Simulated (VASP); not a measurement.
Here is a VASP 6.6.1 calculation.

The input POSCAR:

```
MnPtO6
1.0
    4.6856717400      0.0000000000      0.0000000000
   -2.3428358700      4.0579152600      0.0000000000
   -2.3428358700      1.3526387500      4.3340087600
Mn O Pt
1 6 1
Direct
    0.5000000000      0.5000000000      0.5000000000
    0.2420000000      0.1180000000      0.7510000000
    0.8820000000      0.3730000000      0.7510000000
    0.6270000000      0.7580000000      0.7510000000
    0.7580000000      0.8820000000      0.2490000000
    0.1180000000      0.6270000000      0.2490000000
    0.3730000000      0.2420000000      0.2490000000
    0.0000000000      0.0000000000      0.0000000000
```

File INCAR.step1:

```
SYSTEM = MnPtO6
ALGO = Normal ; EDIFF = 1E-4
ENCUT = 520 ; GGA = PE
ISMEAR = -1 ; LASPH = .True.
LCHARG = .False. ; LDAU = .True.
LDAUJ = 0 0 0 ; LDAUL = 2 -1 -1
LDAUTYPE = 2 ; LDAUU = 5.1 0 0
LMAXMIX = 4 ; LREAL = .False.
LWAVE = .True. ; NBANDS = 40
NELM = 150 ; PREC = Accurate
SIGMA = 0.1
```

The input INCAR.step2:

```
SYSTEM = MnPtO6
ALGO = Normal ; EDIFF = 1E-7
ENCUT = 520 ; ISIF = 2
ISMEAR = -1 ; ISTART = 1
LASPH = .True. ; LCHARG = .False.
LDAU = .True. ; LDAUJ = 0 0 0
LDAUL = 2 -1 -1 ; LDAUPRINT = 1
LDAUTYPE = 2 ; LDAUU = 5.1 0 0
LMAXMIX = 4 ; LMIXTAU = .True.
LREAL = .False. ; LWAVE = .False.
METAGGA = R2SCAN ; NBANDS = 40
NELM = 150 ; PREC = Accurate
SIGMA = 0.1
```

KPOINTS

```
k-points
0
Gamma
  5 5 5
  0 0 0
```

Potentials or basis: VASP PAW PBE potentials, release 64 (Mn_pv, O, Pt).

Command:

```sh
$ cat potpaw_PBE.64/Mn_pv/POTCAR potpaw_PBE.64/O/POTCAR potpaw_PBE.64/Pt/POTCAR > POTCAR
$ cp INCAR.step1 INCAR
$ mpirun -np 1 vasp_std > vasp.out
$ cp INCAR.step2 INCAR
$ mpirun -np 1 vasp_std > vasp.out
```

Estimate the pressure.

17.7 GPa.

Estimate the largest force.

3.336 eV/Å.

Forces in eV/Å, atoms in the order of the input:
```
Mn   0.000  0.000  0.000
O    2.892  0.033 -1.662
O   -1.474  2.489 -1.662
O   -1.418 -2.521 -1.662
O   -2.892 -0.033  1.662
O    1.474 -2.489  1.662
O    1.418  2.521  1.662
Pt   0.000  0.000  0.000
```

Caveat: the PAW data sets were made with another functional, which shifts forces and pressure a little; spin-orbit coupling is left out, which moves the levels of the heavy elements; an odd number of electrons without spin polarisation forces a metal; a magnetic or distorted state may lie lower; the run has no spin polarisation; U without spin polarisation on a metal has little footing. Spin polarisation is off, so any magnetic state and its effect on volume and gap are missing.

Cost: the r2SCAN+U single point behind this (8 atoms in its input) needed 5.1 min of wall time on one MPI rank of Intel Xeon Platinum 8559C (Emerald Rapids). The host was shared, so the time is rough.
